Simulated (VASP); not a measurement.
## Pt3Pb: electric field gradients with LDA

The system is Pt3Pb.

```
Pt Pb
1.0
     4.00316    0.00000    0.00000
     0.00000    4.00316    0.00000
     0.00000    0.00000    4.00316
Pt Pb
3 1
Direct
  0.00000 0.50000 0.50000
  0.50000 0.00000 0.50000
  0.50000 0.50000 0.00000
  0.00000 0.00000 0.00000
```

```
Program                : VASP 6.6.1
Task                   : electric field gradients
Functional             : LDA
Potentials or basis    : VASP PAW LDA potentials, release 64 (Pt, Pb_d)
Cutoff                 : 400 eV
k mesh                 : 9 × 9 × 9
Occupations            : fermi-dirac, width 0.03 eV
Spin                   : no spin polarisation
Dipole correction      : no
Further INCAR settings : ALGO = Normal; EDIFF = 1e-08; NBANDS = 30
```

* Pressure: 7.3 GPa
* Band gap on the k mesh: zero (bands 22 and 23 overlap by 0.41 eV)
* Largest electric field gradient by atom: Pt -157.7; Pb -0.0 V/Å²

Levels at points of the mesh, in eV from the Fermi level:
| k point | band 19 | band 20 | band 21 | band 22 | band 23 | band 24 | band 25 | band 26 |
| --- | --- | --- | --- | --- | --- | --- | --- | --- |
| (0.00, 0.00, 0.00) | -1.19 | -1.19 | -0.45 | 0.10 | 0.10 | 0.10 | 1.83 | 6.44 |

Electric field gradients, principal values (V/Å²):
```tsv
atom	least	middle	greatest (by size)
1 Pt	78.836	78.836	-157.672
2 Pt	78.836	78.836	-157.672
3 Pt	78.836	78.836	-157.672
4 Pb	0.000	0.000	0.000
```

Run time: 42 s on 1 thread of Intel(R) Xeon(R) Processor (Emerald Rapids) (shared host), peak memory 0.17 GiB.

Caveat: the cell stands under pressure; without QUAD_EFG the Cq values of the log hold for a quadrupole moment of 1 mb, not for the nuclei; spin-orbit coupling is left out, which moves the levels of the heavy elements.
